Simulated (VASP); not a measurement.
Mg, 2 atoms in the cell. It takes space group I4/mmm (No. 139, tetragonal). Conventional cell: a = 3.672 Å, b = 3.672 Å, c = 3.359 Å, α = 90.00°, β = 90.00°, γ = 90.00°. Within 4.1 Å of Mg (site symmetry 4/mmm) lie 14 Mg at 3.09 to 3.67 Å. 

| Quantity | Value |
| --- | --- |
| Program | VASP 6.6.1 |
| Task | single point |
| Functional | RPBE |
| Potentials or basis | VASP PAW PBE potentials, release 64 (Mg) |
| Cutoff | 600 eV |
| k mesh | 7 × 7 × 8 |
| Occupations | methfessel-paxton, width 0.2 eV |
| Spin | no spin polarisation |
| Dipole correction | no |
| Further INCAR settings | ALGO = Normal; EDIFF = 1e-06; NBANDS = 9 |

Potentials or basis: VASP PAW PBE potentials, release 64 (Mg).

The run is started by

```sh
$ cat potpaw_PBE.64/Mg/POTCAR > POTCAR
$ mpirun -np 1 vasp_std > vasp.out
```

Hardware: 1 thread of Intel(R) Xeon(R) Platinum 8259CL CPU @ 2.50GHz (Skylake/Cascade Lake) (shared host).

Question: How long does it take, and how much memory?

Answer: Run time: 14 s on 1 thread of Intel(R) Xeon(R) Platinum 8259CL CPU @ 2.50GHz (Skylake/Cascade Lake), with other jobs on the host, peak memory 0.17 GiB. Counts: scf iterations 10, k points 50.
